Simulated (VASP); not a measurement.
# Ta2Si (I4/mcm) in VASP: single point with r2SCAN

Aim: the single point of Ta2Si with r2SCAN.

All numbers are computed with VASP 6.6.1; they aren't measurements. Logs are shortened: lines on timing, memory, paths and dates and some standing lists are left out, and cuts for length are marked.

### Step 1. The cell of the first run

The structure is tetragonal, space group I4/mcm (No. 140). The conventional cell has a = 6.168 Å, b = 6.168 Å, c = 4.645 Å, α = 90.00°, β = 90.00°, γ = 90.00°. Within 3.4 Å of Ta (site symmetry m2m) lie 4 Si at 2.58 Å and 11 Ta at 2.77 to 3.26 Å. Within 3.1 Å of Si (site symmetry 422) lie 2 Si at 2.32 Å and 8 Ta at 2.58 Å.

### Step 2. Single point, r2SCAN (strain +0.000 along x and y, -0.080 along z)

Input file POSCAR:

```
Ta2Si
1.0
   -3.0841136445      3.0841136445      2.3227260333
    3.0841136445     -3.0841136445      2.3227260333
    3.0841136445      3.0841136445     -2.3227260333
Ta Si
4 2
Direct
    0.6635845217      0.8364154783      0.5000000000
    0.8364154783      0.3364154783      0.1728309566
    0.3364154783      0.1635845217      0.5000000000
    0.1635845217      0.6635845217      0.8271690434
    0.2500000000      0.2500000000      0.0000000000
    0.7500000000      0.7500000000      0.0000000000
```

Input file INCAR.step1:

```
SYSTEM = Ta2Si
PREC = Accurate
ENCUT = 520
ISMEAR = 0
SIGMA = 0.15
LREAL = .False.
LASPH = .True.
NELM = 60
NBANDS = 35
GGA = PE
ALGO = Normal
EDIFF = 1E-4
LWAVE = .True.
LCHARG = .False.
```

Input file INCAR.step2:

```
SYSTEM = Ta2Si
PREC = Accurate
ENCUT = 520
EDIFF = 1E-7
ISMEAR = 0
SIGMA = 0.15
LREAL = .False.
LASPH = .True.
NELM = 60
ALGO = Normal
ISIF = 2
LWAVE = .False.
LCHARG = .True.
METAGGA = R2SCAN
LMIXTAU = .True.
LELF = .True.
LVHAR = .True.
NBANDS = 35
ISTART = 1
```

Input file KPOINTS:

```
regular mesh
0
Gamma
  12 12 12
  0 0 0
```

Potentials or basis: VASP PAW PBE potentials, release 64 (Ta_pv, Si).

The run is started by

```sh
> cat potpaw_PBE.64/Ta_pv/POTCAR potpaw_PBE.64/Si/POTCAR > POTCAR
> cp INCAR.step1 INCAR
> mpirun -np 1 vasp_std > vasp.out
> cp INCAR.step2 INCAR
> mpirun -np 1 vasp_std > vasp.out
```

OUTCAR:

```text
SYSTEM = Ta2Si
   PREC = Accurate
   ENCUT = 520
   EDIFF = 1E-7
   ISMEAR = 0
   LREAL = .False.
   LASPH = .True.
   NELM = 60
   ISIF = 2
   METAGGA = R2SCAN
   ISTART = 1

 ion  position               nearest neighbor table
   1  0.664  0.836  0.500-   5 2.58   5 2.58   6 2.58   6 2.58   3 2.77   3 2.77   3 2.85   2 3.08
                             4 3.08   4 3.08   2 3.08   4 3.26   2 3.26   4 3.26   2 3.26
   2  0.836  0.336  0.173-   6 2.58   5 2.58   5 2.58   6 2.58   4 2.77   4 2.77   4 2.85   1 3.08
                             3 3.08   3 3.08   1 3.08   1 3.26   3 3.26   3 3.26   1 3.26
   3  0.336  0.164  0.500-   6 2.58   6 2.58   5 2.58   5 2.58   1 2.77   1 2.77   1 2.85   2 3.08
                             4 3.08   4 3.08   2 3.08   4 3.26   2 3.26   2 3.26   4 3.26
   4  0.164  0.664  0.827-   6 2.58   5 2.58   5 2.58   6 2.58   2 2.77   2 2.77   2 2.85   3 3.08
                             1 3.08   1 3.08   3 3.08   3 3.26   1 3.26   1 3.26   3 3.26
   5  0.250  0.250  0.000-   6 2.32   6 2.32   1 2.58   1 2.58   3 2.58   3 2.58   2 2.58   4 2.58
                             4 2.58   2 2.58
   6  0.750  0.750  0.000-   5 2.32   5 2.32   3 2.58   3 2.58   1 2.58   1 2.58   4 2.58   2 2.58
                             4 2.58   2 2.58

  LATTYP: Found a body centered tetragonal cell.
 ALAT       =     6.1682272890
 C/A-ratio  =     0.7531259548

  Lattice vectors:

 A1 = (  -3.0841136445,   3.0841136445,   2.3227260333)
 A2 = (   3.0841136445,  -3.0841136445,   2.3227260333)
 A3 = (   3.0841136445,   3.0841136445,  -2.3227260333)

Analysis of symmetry for initial positions (statically):
=====================================================================
 Subroutine PRICEL returns:
 Original cell was already a primitive cell.

 Routine SETGRP: Setting up the symmetry group for a
 body centered tetragonal supercell.

 Subroutine GETGRP returns: Found 16 space group operations
 (whereof  8 operations were pure point group operations)
 out of a pool of 16 trial point group operations.

The static configuration has the point symmetry C_4h.
 The point group associated with its full space group is D_4h.

Analysis of symmetry for dynamics (positions and initial velocities):
=====================================================================
 Subroutine PRICEL returns:
 Original cell was already a primitive cell.

 Routine SETGRP: Setting up the symmetry group for a
 body centered tetragonal supercell.

 Subroutine GETGRP returns: Found 16 space group operations
 (whereof  8 operations were pure point group operations)
 out of a pool of 16 trial point group operations.

[... 115 lines left out ...]
   ISIF   =      2    stress and relaxation
   ISYM   =      2    0-nonsym 1-usesym 2-fastsym
   POTIM  = 0.5000    time-step for ionic-motion
   TEBEG  =    0.0;   TEEND  =   0.0 temperature during run
   PSTRESS=    0.0 pullay stress
   NELECT =      52.0000    total number of electrons
   NUPDOWN=      -1.0000    fix difference up-down
   EMIN   =  10.00;   EMAX   =-10.00  energy-range for DOS
   EFERMI =   0.00;   METHOD = LEGACY
   ISMEAR =     0;   SIGMA  =   0.15  broadening in eV -4-tet -1-fermi 0-gaus
   EFERMI_NEDOS =   21; number of points for ismear=-14 and -15
   IALGO  =     38    algorithm
   IMIX   =      4    mixing-type and parameters
     AMIX     =   0.40;   BMIX     =  1.00
     AMIX_MAG =   1.60;   BMIX_MAG =  1.00
  volume/ion in A,a.u.               =      14.73        99.39
  Fermi-wavevector in a.u.,A,eV,Ry     =   1.371839  2.592399 25.605366  1.881941
  Thomas-Fermi vector in A             =   2.497500
   LORBIT       =      0    0 simple, 1 ext, 2 COOP (PROOUT), +10 PAW based schemes
   METAGGA = R2SCAN    functional components
   LHFCALC =     F    Hartree Fock is set to
   AEXX    =    0.0000 exact exchange contribution
   IVDW    =     0    specifies the selected vdW correction
   LEPSILON=     F    determine dielectric tensor
   LRPA    =     F    only Hartree local field effects (RPA)
 non-spin polarized calculation
 Gauss-broadening in eV      SIGMA  =   0.15
  energy-cutoff  :      520.00
  volume of cell :       88.37
 maximum number of plane-waves:      2406
 NGX is ok and might be reduce to    40

 number of electron      52.0000001 magnetization

 Free energy of the ion-electron system (eV)
  ---------------------------------------------------
  ext. energy  EPLUGINS =         0.00000000
  ---------------------------------------------------
  free energy    TOTEN  =      -214.57691049 eV

  energy without entropy =     -214.54759888  energy(sigma->0) =     -214.56225469

 E-fermi :   8.3539     XC(G=0): -13.9553

 val. band max:        8.3508108479   @ k =  -0.3333   0.5000   0.2500
 cond. band min:       8.3655948976   @ k =  -0.2500   0.4167   0.2500
 fundamental gap:      0.0147840497
 Fermi energy:         8.3538572416

 k-point     1 :       0.0000    0.0000    0.0000
  band No.  band energies     occupation
      1     -27.3266      2.00000
      2     -27.3266      2.00000
      3     -27.2955      2.00000
      4     -27.2955      2.00000
      5     -27.2888      2.00000
      6     -27.2811      2.00000
[... 901 lines left out ...]
     34      12.8705      0.00000
     35      13.2067      0.00000

 [... further k-points ...]

------------------------ aborting loop because EDIFF is reached ----------------------------------------

  FORCE on cell =-STRESS in cart. coord.  units (eV):
  Direction    XX          YY          ZZ          XY          YZ          ZX
  --------------------------------------------------------------------------------------
  -------------------------------------------------------------------------------------
  Total        8.4983614      8.4983614     23.3320789      0.0000000     -0.0000000      0.0000000
  in kB      154.0731825    154.0731825    423.0047988      0.0000000     -0.0000000      0.0000000
  external PRESSURE =     243.7170546 kB  Pullay stress =       0.0000000 kB

 VOLUME and BASIS-vectors are now :
 -----------------------------------------------------------------------------
  energy-cutoff  :      520.00
  volume of cell :       88.37
      direct lattice vectors                 reciprocal lattice vectors
    -3.084113644  3.084113644  2.322726033     0.000000000  0.162121134  0.215264303
     3.084113644 -3.084113644  2.322726033     0.162121134  0.000000000  0.215264303
     3.084113644  3.084113644 -2.322726033     0.162121134  0.162121134  0.000000000

 POSITION                                       TOTAL-FORCE (eV/Angst)
 -----------------------------------------------------------------------------------
      2.07509      1.00903      2.32273         0.248409     -0.248409      0.000000
     -1.00903      2.07509      2.32273         0.248409      0.248409      0.000000
      1.00903      2.07509      0.00000        -0.248409      0.248409     -0.000000
      4.09314      1.00903      0.00000        -0.248409     -0.248409     -0.000000
      0.00000      0.00000      1.16136        -0.000000      0.000000      0.000000
      0.00000      0.00000      3.48409        -0.000000      0.000000      0.000000
 -----------------------------------------------------------------------------------
    total drift:                               -0.000000     -0.000000      0.000000

  FREE ENERGIE OF THE ION-ELECTRON SYSTEM (eV)
  ---------------------------------------------------
  free  energy   TOTEN  =      -214.5769104942 eV

  energy  without entropy=     -214.5475988844  energy(sigma->0) =     -214.56225469
```

OSZICAR.step1:

```text
N       E                     dE             d eps       ncg     rms          rms(c)
DAV:   1     0.465300792712E+03    0.46530E+03   -0.27868E+04 11410   0.152E+03
DAV:   2    -0.423991635465E+02   -0.50770E+03   -0.49503E+03 12615   0.438E+02
DAV:   3    -0.632933689312E+02   -0.20894E+02   -0.20347E+02 14304   0.798E+01
DAV:   4    -0.636960621004E+02   -0.40269E+00   -0.40016E+00 14164   0.106E+01
DAV:   5    -0.637028250958E+02   -0.67630E-02   -0.67522E-02 14169   0.131E+00    0.357E+01
DAV:   6    -0.608086630302E+02    0.28942E+01   -0.80281E+00 13608   0.143E+01    0.170E+01
DAV:   7    -0.604202326490E+02    0.38843E+00   -0.16741E+00 14454   0.705E+00    0.377E+00
DAV:   8    -0.603894200911E+02    0.30813E-01   -0.61978E-02 13952   0.119E+00    0.776E-01
DAV:   9    -0.603872383194E+02    0.21818E-02   -0.71704E-03 13940   0.428E-01    0.232E-01
DAV:  10    -0.603871376043E+02    0.10072E-03   -0.54879E-04 12715   0.159E-01    0.939E-02
DAV:  11    -0.603871528004E+02   -0.15196E-04   -0.49279E-05  7380   0.483E-02
   1 F= -.60387153E+02 E0= -.60370058E+02  d E =-.341894E-01
```

It took 32 min on 1 thread of Intel Xeon 8259CL, shared host; peak memory 0.54 GiB.

What came out:

| Property | Result |
| --- | --- |
| Free energy | -214.5769 eV |
| Pressure | 24.4 GPa |
| Largest force | 0.351 eV/Å |
| Band gap on the k mesh | zero (bands 26 and 27 overlap by 1.64 eV) |

Forces on the atoms (eV/Å):
```
Ta   0.248 -0.248  0.000
Ta   0.248  0.248  0.000
Ta  -0.248  0.248  0.000
Ta  -0.248 -0.248  0.000
Si   0.000  0.000  0.000
Si   0.000  0.000  0.000
```

Stress tensor (GPa, compression positive):
```
15.41  0.00  0.00
 0.00 15.41  0.00
 0.00  0.00 42.30
```

Caveat: the cell differs from its parent crystal (strain +0.000 along x and y, -0.080 along z); the stress differs along the axes, from 15 to 42 GPa; the PAW data sets were made with another functional, which shifts forces and pressure a little; spin-orbit coupling is left out, which moves the levels of the heavy elements.
